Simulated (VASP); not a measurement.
# WS2 (R3m) in VASP: notebook

Runs on WS2. Level: PBEsol. Tasks: single point.

Program: VASP 6.6.1. These are calculated values, not measurements. Logs are shortened: lines on timing, memory, paths and dates and some standing lists are left out, and cuts for length are marked.

### Step 1. The cell of the first run

Symmetry: R3m, No. 160, trigonal system. The conventional cell has a = 3.158 Å, b = 3.158 Å, c = 18.490 Å, α = 90.00°, β = 90.00°, γ = 120.00°. Within 3.2 Å of W (site symmetry 3m) lie 6 S at 2.39 to 2.42 Å and 6 W at 3.16 Å. Within 3.2 Å of S (site symmetry 3m) lie 3 W at 2.39 Å and 7 S at 3.13 to 3.16 Å. Within 3.2 Å of S (site symmetry 3m) lie 3 W at 2.42 Å and 7 S at 3.13 to 3.16 Å.

### Step 2. Single point, PBEsol

INCAR reads:

```
SYSTEM = WS2
PREC = Accurate ; ENCUT = 520
EDIFF = 1E-7 ; ISMEAR = 0
SIGMA = 0.05 ; LREAL = .False.
LASPH = .True. ; NELM = 80
ALGO = Normal ; ISIF = 2
LWAVE = .False. ; LCHARG = .True.
GGA = PS ; LELF = .True.
LVHAR = .True. ; NBANDS = 20
```

KPOINTS reads:

```
Automatic mesh
0
Gamma
  12 12 12
  0 0 0
```

POSCAR reads:

```
WS2
1.0
    1.5790003843      0.9116362969      6.1633300000
   -1.5790003843      0.9116362969      6.1633300000
    0.0000000000     -1.8232725938      6.1633300000
W S
1 2
Direct
    0.0000000000      0.0000000000      0.0000000000
    0.7503000000      0.7503000000      0.7503000000
    0.5810000000      0.5810000000      0.5810000000
```

Potentials or basis: VASP PAW PBE potentials, release 64 (W_sv, S).

Launch:

```console
> cat potpaw_PBE.64/W_sv/POTCAR potpaw_PBE.64/S/POTCAR > POTCAR
> mpirun -np 1 vasp_std > vasp.out
```

OUTCAR:

```text
SYSTEM = WS2
   PREC = Accurate
   ENCUT = 520
   EDIFF = 1E-7
   ISMEAR = 0
   LREAL = .False.
   LASPH = .True.
   NELM = 80
   ISIF = 2
   GGA = PS

 ion  position               nearest neighbor table
   1  0.000  0.000  0.000-   2 2.39   2 2.39   2 2.39   3 2.42   3 2.42   3 2.42
   2  0.750  0.750  0.750-   1 2.39   1 2.39   1 2.39
   3  0.581  0.581  0.581-   1 2.42   1 2.42   1 2.42

  LATTYP: Found a trigonal (rhomboedric) cell.
 ALAT       =     6.4273602389
 COS(alpha) =     0.8792939096

  Lattice vectors:

 A1 = (   1.5790003843,   0.9116362969,   6.1633300000)
 A2 = (  -1.5790003843,   0.9116362969,   6.1633300000)
 A3 = (   0.0000000000,  -1.8232725938,   6.1633300000)

Analysis of symmetry for initial positions (statically):
=====================================================================
 Subroutine PRICEL returns:
 Original cell was already a primitive cell.

 Routine SETGRP: Setting up the symmetry group for a
 trigonal (rhombohedral) supercell.

 Subroutine GETGRP returns: Found  6 space group operations
 (whereof  6 operations were pure point group operations)
 out of a pool of 12 trial point group operations.

The static configuration has the point symmetry C_3v.

Analysis of symmetry for dynamics (positions and initial velocities):
=====================================================================
 Subroutine PRICEL returns:
 Original cell was already a primitive cell.

 Routine SETGRP: Setting up the symmetry group for a
 trigonal (rhombohedral) supercell.

 Subroutine GETGRP returns: Found  6 space group operations
 (whereof  6 operations were pure point group operations)
 out of a pool of 12 trial point group operations.

The dynamic configuration has the point symmetry C_3v.

 Subroutine INISYM returns: Found  6 space group operations
 (whereof  6 operations are pure point group operations),
 and found     1 'primitive' translations

----------------------------------------------------------------------------------------

                                     Primitive cell

  volume of cell :      53.2317

  direct lattice vectors                    reciprocal lattice vectors
     1.579000384  0.911636297  6.163330000     0.316656034  0.182821447  0.054083318
    -1.579000384  0.911636297  6.163330000    -0.316656034  0.182821447  0.054083318
     0.000000000 -1.823272594  6.163330000     0.000000000 -0.365642893  0.054083318

  length of vectors
     6.427360239  6.427360239  6.427360239     0.369621064  0.369621064  0.369621064

  position of ions in fractional coordinates (direct lattice)
     0.000000000  0.000000000  0.000000000
     0.750300000  0.750300000  0.750300000
     0.581000000  0.581000000  0.581000000

  ion indices of the primitive-cell ions
   primitive index   ion index
                 1           1
                 2           2
                 3           3

----------------------------------------------------------------------------------------

 KPOINTS: Automatic mesh

Automatic generation of k-mesh.
 Grid dimensions read from file:
 generate k-points for:   12   12   12

 Generating k-lattice:

  Cartesian coordinates                     Fractional coordinates (reciprocal lattice)
     0.026388003  0.015235121  0.004506943     0.083333333  0.000000000  0.000000000
    -0.026388003  0.015235121  0.004506943     0.000000000  0.083333333  0.000000000
     0.000000000 -0.030470241  0.004506943     0.000000000  0.000000000  0.083333333

  Length of vectors
     0.030801755  0.030801755  0.030801755

  Shift w.r.t. Gamma in fractional coordinates (k-lattice)
     0.000000000  0.000000000  0.000000000

 Subroutine IBZKPT returns following result:
 ===========================================

 Found    189 irreducible k-points:

 Following reciprocal coordinates:
            Coordinates               Weight
  0.000000  0.000000  0.000000      1.000000
  0.083333  0.000000  0.000000      6.000000
  0.166667  0.000000  0.000000      6.000000
  0.250000  0.000000  0.000000      6.000000
  0.333333  0.000000  0.000000      6.000000
  0.416667  0.000000  0.000000      6.000000
[... 16 lines left out ...]
  0.500000  0.166667  0.000000     12.000000
 -0.416667  0.166667  0.000000     12.000000
 [... further k-points ...]
   k-points           NKPTS =    189   k-points in BZ     NKDIM =    189   number of bands    NBANDS=     20
   number of dos      NEDOS =    301   number of ions     NIONS =      3
   total plane-waves  NPLWV = 110592
   dimension x,y,z NGX =    48 NGY =   48 NGZ =   48
   dimension x,y,z NGXF=    96 NGYF=   96 NGZF=   96
   ions per type =               1   2
   NGX,Y,Z   is equivalent  to a cutoff of  12.42, 12.42, 12.42 a.u.
   NGXF,Y,Z  is equivalent  to a cutoff of  24.83, 24.83, 24.83 a.u.
 SYSTEM =  WS2
   PREC   = accura    normal or accurate (medium, high low for compatibility)
   ISTART =      0    job   : 0-new  1-cont  2-samecut
   ICHARG =      2    charge: 1-file 2-atom 10-const
   ISPIN  =      1    spin polarized calculation?
   LNONCOLLINEAR =      F non collinear calculations
   LSORBIT =      F    spin-orbit coupling
   LASPH  =      T    aspherical Exc in radial PAW
   ENCUT  =  520.0 eV  38.22 Ry    6.18 a.u.  11.95 11.95 11.95*2*pi/ulx,y,z
   NELM   =     80;   NELMIN=  2; NELMDL= -5     # of ELM steps
   EDIFF  = 0.1E-06   stopping-criterion for ELM
   LREAL  =      F    real-space projection
   EDIFFG = 0.1E-05   stopping-criterion for IOM
   NSW    =      0    number of steps for IOM
   IBRION =     -1    ionic relax: 0-MD 1-quasi-New 2-CG
   NFREE  =      0    steps in history (QN), initial steepest desc. (CG)
   ISIF   =      2    stress and relaxation
   ISYM   =      2    0-nonsym 1-usesym 2-fastsym
   POTIM  = 0.5000    time-step for ionic-motion
   TEBEG  =    0.0;   TEEND  =   0.0 temperature during run
   PSTRESS=    0.0 pullay stress
   NELECT =      26.0000    total number of electrons
   NUPDOWN=      -1.0000    fix difference up-down
   EMIN   =  10.00;   EMAX   =-10.00  energy-range for DOS
   EFERMI =   0.00;   METHOD = LEGACY
   ISMEAR =     0;   SIGMA  =   0.05  broadening in eV -4-tet -1-fermi 0-gaus
   EFERMI_NEDOS =   21; number of points for ismear=-14 and -15
   IALGO  =     38    algorithm
   IMIX   =      4    mixing-type and parameters
     AMIX     =   0.40;   BMIX     =  1.00
     AMIX_MAG =   1.60;   BMIX_MAG =  1.00
  volume/ion in A,a.u.               =      17.74       119.74
  Fermi-wavevector in a.u.,A,eV,Ry     =   1.289266  2.436359 22.615688  1.662206
  Thomas-Fermi vector in A             =   2.421169
   LORBIT       =      0    0 simple, 1 ext, 2 COOP (PROOUT), +10 PAW based schemes
   GGA     = PS    functional components
   LHFCALC =     F    Hartree Fock is set to
   AEXX    =    0.0000 exact exchange contribution
   IVDW    =     0    specifies the selected vdW correction
   LEPSILON=     F    determine dielectric tensor
   LRPA    =     F    only Hartree local field effects (RPA)
 non-spin polarized calculation
 Gauss-broadening in eV      SIGMA  =   0.05
  energy-cutoff  :      520.00
  volume of cell :       53.23
 maximum number of plane-waves:      1450
   NGX = 23   NGY = 23   NGZ = 23

 number of electron      26.0000001 magnetization

 Free energy of the ion-electron system (eV)
  ---------------------------------------------------
  ext. energy  EPLUGINS =         0.00000000
  ---------------------------------------------------
  free energy    TOTEN  =       -25.26331678 eV

  energy without entropy =      -25.26331678  energy(sigma->0) =      -25.26331678

 E-fermi :   7.8374     XC(G=0): -11.1156

 val. band max:        7.4015071393   @ k =   0.5000   0.5000   0.5000
 cond. band min:       8.3911760556   @ k =  -0.1667   0.1667   0.0000
 fundamental gap:      0.9896689163
 Fermi energy:         7.8373896740

 k-point     1 :       0.0000    0.0000    0.0000
  band No.  band energies     occupation
      1     -67.1910      2.00000
      2     -31.4607      2.00000
      3     -31.2782      2.00000
      4     -31.2782      2.00000
      5      -8.2558      2.00000
      6      -6.2415      2.00000
[... 12 lines left out ...]
     19      15.1547      0.00000
     20      15.8025      0.00000

 k-point     2 :       0.0833    0.0000    0.0000
  band No.  band energies     occupation
      1     -67.1897      2.00000
      2     -31.4562      2.00000
      3     -31.3033      2.00000
      4     -31.2840      2.00000
      5      -8.1351      2.00000
      6      -6.2069      2.00000
[... 12 lines left out ...]
     19      15.6183      0.00000
     20      15.8887      0.00000

 k-point     3 :       0.1667    0.0000    0.0000
  band No.  band energies     occupation
      1     -67.1862      2.00000
      2     -31.4438      2.00000
      3     -31.3713      2.00000
      4     -31.2999      2.00000
      5      -7.7903      2.00000
      6      -6.1078      2.00000
[... 12 lines left out ...]
     19      15.7760      0.00000
     20      16.4176      0.00000

 k-point     4 :       0.2500    0.0000    0.0000
  band No.  band energies     occupation
      1     -67.1815      2.00000
      2     -31.4631      2.00000
      3     -31.4268      2.00000
      4     -31.3214      2.00000
      5      -7.2742      2.00000
      6      -5.9603      2.00000
[... 12 lines left out ...]
     19      15.5536      0.00000
     20      16.0731      0.00000

 k-point     5 :       0.3333    0.0000    0.0000
  band No.  band energies     occupation
      1     -67.1768      2.00000
      2     -31.5533      2.00000
      3     -31.4098      2.00000
      4     -31.3429      2.00000
      5      -6.6828      2.00000
      6      -5.7958      2.00000
[... 12 lines left out ...]
     19      14.7055      0.00000
     20      15.1564      0.00000

 k-point     6 :       0.4167    0.0000    0.0000
  band No.  band energies     occupation
      1     -67.1734      2.00000
      2     -31.6185      2.00000
      3     -31.3973      2.00000
      4     -31.3585      2.00000
      5      -6.1745      2.00000
      6      -5.6628      2.00000
[... 12 lines left out ...]
     19      14.0106      0.00000
     20      14.7667      0.00000

 k-point     7 :       0.5000    0.0000    0.0000
  band No.  band energies     occupation
      1     -67.1721      2.00000
      2     -31.6422      2.00000
      3     -31.3927      2.00000
      4     -31.3642      2.00000
      5      -5.9640      2.00000
      6      -5.6117      2.00000
[... 12 lines left out ...]
     19      13.8582      0.00000
     20      14.6791      0.00000
[... 277 lines left out ...]
 k-point    20 :       0.2500    0.1667   -0.0000
  band No.  band energies     occupation
      1     -67.1833      2.00000
      2     -31.4332      2.00000
      3     -31.4251      2.00000
      4     -31.3181      2.00000
      5      -7.4467      2.00000
      6      -6.0575      2.00000
[... 12 lines left out ...]
     19      15.7646      0.00000
     20      16.1033      0.00000

 k-point    21 :       0.3333    0.1667    0.0000
  band No.  band energies     occupation
      1     -67.1792      2.00000
      2     -31.4912      2.00000
      3     -31.4183      2.00000
      4     -31.3498      2.00000
      5      -6.9643      2.00000
      6      -5.9200      2.00000
[... 12 lines left out ...]
     19      15.5547      0.00000
     20      16.1612      0.00000

 k-point    22 :       0.4167    0.1667    0.0000
  band No.  band energies     occupation
      1     -67.1751      2.00000
      2     -31.5532      2.00000
      3     -31.4036      2.00000
      4     -31.3847      2.00000
      5      -6.4228      2.00000
      6      -5.7548      2.00000
[... 12 lines left out ...]
     19      15.2796      0.00000
     20      15.8453      0.00000

 k-point    23 :       0.5000    0.1667    0.0000
  band No.  band energies     occupation
      1     -67.1721      2.00000
      2     -31.5969      2.00000
      3     -31.4114      2.00000
      4     -31.3928      2.00000
      5      -5.9746      2.00000
      6      -5.6095      2.00000
[... 12 lines left out ...]
     19      15.2926      0.00000
     20      15.7464      0.00000

 k-point    24 :      -0.4167    0.1667    0.0000
  band No.  band energies     occupation
      1     -67.1710      2.00000
      2     -31.6126      2.00000
      3     -31.4214      2.00000
      4     -31.3888      2.00000
      5      -5.8028      2.00000
      6      -5.5428      2.00000
[... 12 lines left out ...]
     19      15.5803      0.00000
     20      15.7016      0.00000

 [... further k-points ...]
[... 5 lines left out ...]
  --------------------------------------------------------------------------------------
  -------------------------------------------------------------------------------------
  Total       -0.2882881     -0.2882881      0.0709386      0.0000000      0.0000000     -0.0000000
  in kB       -8.6769439     -8.6769439      2.1351222      0.0000000      0.0000000     -0.0000000
  external PRESSURE =      -5.0729219 kB  Pullay stress =       0.0000000 kB

 VOLUME and BASIS-vectors are now :
 -----------------------------------------------------------------------------
  energy-cutoff  :      520.00
  volume of cell :       53.23
      direct lattice vectors                 reciprocal lattice vectors
     1.579000384  0.911636297  6.163330000     0.316656034  0.182821447  0.054083318
    -1.579000384  0.911636297  6.163330000    -0.316656034  0.182821447  0.054083318
     0.000000000 -1.823272594  6.163330000     0.000000000 -0.365642893  0.054083318

 POSITION                                       TOTAL-FORCE (eV/Angst)
 -----------------------------------------------------------------------------------
      0.00000      0.00000      0.00000         0.000000      0.000000     -0.601536
      0.00000      0.00000     13.87304         0.000000      0.000000      0.252438
      0.00000      0.00000     10.74268         0.000000      0.000000      0.349098
 -----------------------------------------------------------------------------------
    total drift:                                0.000000      0.000000      0.000001

  FREE ENERGIE OF THE ION-ELECTRON SYSTEM (eV)
  ---------------------------------------------------
  free  energy   TOTEN  =       -25.2633167814 eV

  energy  without entropy=      -25.2633167814  energy(sigma->0) =      -25.26331678
```

It took 7.7 min on 1 thread of Intel Xeon Platinum 8259CL at 2.50GHz (Skylake/Cascade Lake), shared host; peak memory 0.43 GiB.

What came out:

```yaml
Free_energy: -25.2633 eV
Pressure: -0.5 GPa
Largest_force: 0.602 eV/Å
Band_gap_on_the_k_mesh: 0.99 eV (least direct gap 1.89 eV)
```

Forces in eV/Å, atoms in the order of the input:
```
W    0.000  0.000 -0.602
S    0.000  0.000  0.252
S    0.000  0.000  0.349
```

Caveat: the PAW data sets were made with another functional, which shifts forces and pressure a little; spin-orbit coupling is left out, which moves the levels of the heavy elements.

### Step 3. Single point, PBEsol

INCAR reads:

```
ALGO     = Normal         # electronic algorithm
EDIFF    = 1E-6           # SCF threshold, eV
ENCUT    = 500            # plane-wave cutoff, eV
GGA      = PS             # functional
GGA_COMPAT= F            
ISIF     = 2              # what is computed and relaxed
ISMEAR   = 1              # smearing method
LASPH    = T              # aspherical terms in the spheres
LCHARG   = T              # write CHGCAR
LELF     = T              # ELF
LREAL    = F              # projectors in reciprocal space
LVHAR    = T            
LWAVE    = F              # write WAVECAR
NBANDS   = 20             # bands
NELM     = 120            # most SCF steps
PREC     = Accurate       # precision mode
SIGMA    = 0.05           # smearing width, eV
```

KPOINTS reads:

```
Automatic mesh
0
Gamma
  12 12 12
  0.5 0.5 0.5
```

POSCAR is that of step 2.

Potentials or basis: VASP PAW PBE potentials, release 64 (W_sv, S).

Launch:

```console
> cat potpaw_PBE.64/W_sv/POTCAR potpaw_PBE.64/S/POTCAR > POTCAR
> mpirun -np 1 vasp_std > vasp.out
```

Run time: 12 min. Hardware: 1 thread of Intel Xeon 8481C, shared host; peak memory 0.42 GiB.

Results (log left out):

| Item | Value |
| --- | --- |
| Free energy | -25.2630 eV |
| Pressure | -0.5 GPa |
| Largest force | 0.601 eV/Å |
| Band gap on the k mesh | 1.01 eV (least direct gap 1.89 eV) |

Forces in eV/Å, atoms in the order of the input:
```
W    0.000  0.000 -0.601
S    0.000  0.000  0.252
S    0.000  0.000  0.349
```

Stress tensor (GPa, compression positive):
```
-0.88  0.00  0.00
 0.00 -0.88  0.00
 0.00  0.00  0.20
```

Levels at points of the mesh, in eV from the valence-band top:
| k point | band 9 | band 10 | band 11 | band 12 | band 13 | band 14 | band 15 | band 16 | band 17 | band 18 |
| --- | --- | --- | --- | --- | --- | --- | --- | --- | --- | --- |
| (0.04, 0.04, 0.04) | -3.53 | -2.28 | -2.28 | -1.68 | -1.11 | 2.20 | 2.20 | 2.56 | 2.56 | 4.66 |

Caveat: the PAW data sets were made with another functional, which shifts forces and pressure a little; spin-orbit coupling is left out, which moves the levels of the heavy elements; a shifted mesh leaves out Γ, where band edges can lie.
